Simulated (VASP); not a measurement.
Input of a VASP 6.6.1 run:

Contents of INCAR:

```
PREC = Accurate
ENCUT = 400
EDIFF = 1E-6
ISMEAR = 0
SIGMA = 0.04
LREAL = F
LASPH = T
NELM = 120
ALGO = Normal
ISIF = 2
LWAVE = F
LCHARG = F
LDIPOL = T
IDIPOL = 3
DIPOL = 0.5 0.5 0.500
GGA = PE
IVDW = 13
NBANDS = 34
GGA_COMPAT = F
NELMDL = -8
```

KPOINTS

```
Automatic mesh
0
Gamma
  12 12 1
```

The input POSCAR:

```
ZrSnSe4
1.0
    3.7916620937      0.0000000000      0.0000000000
   -1.8958310468      3.2836756957      0.0000000000
    0.0000000000      0.0000000000     24.5400000000
Se Sn Zr
4 1 1
Direct
    0.3333333333      0.6666666667      0.3097412950
    0.6666666667      0.3333333333      0.4407703144
    0.0000000000      0.0000000000      0.5609110138
    0.6666666667      0.3333333333      0.6894021901
    0.0000000000      0.0000000000      0.3752464783
    0.3333333333      0.6666666667      0.6251512023
```

Potentials or basis: VASP PAW PBE potentials, release 64 (Se, Sn_d, Zr_sv).

The run is started by

```sh
$ cat potpaw_PBE.64/Se/POTCAR potpaw_PBE.64/Sn_d/POTCAR potpaw_PBE.64/Zr_sv/POTCAR > POTCAR
$ mpirun -np 1 vasp_std > vasp.out
```

(1) Predict the largest force.

(2) What does it give for the dispersion energy per atom?

(3) Estimate the band gap on the k mesh.

Results:

(1) 0.017 eV/Å.

(2) -0.306 eV.

(3) 0.42 eV (least direct gap 1.11 eV).

Caveat: spin-orbit coupling is left out, which moves the levels of the heavy elements.

Run time: the PBE+D4 single point behind this (6 atoms in its input) needed 9.4 min of wall time on one MPI rank of Intel Xeon 8259CL. The host was shared with other jobs.
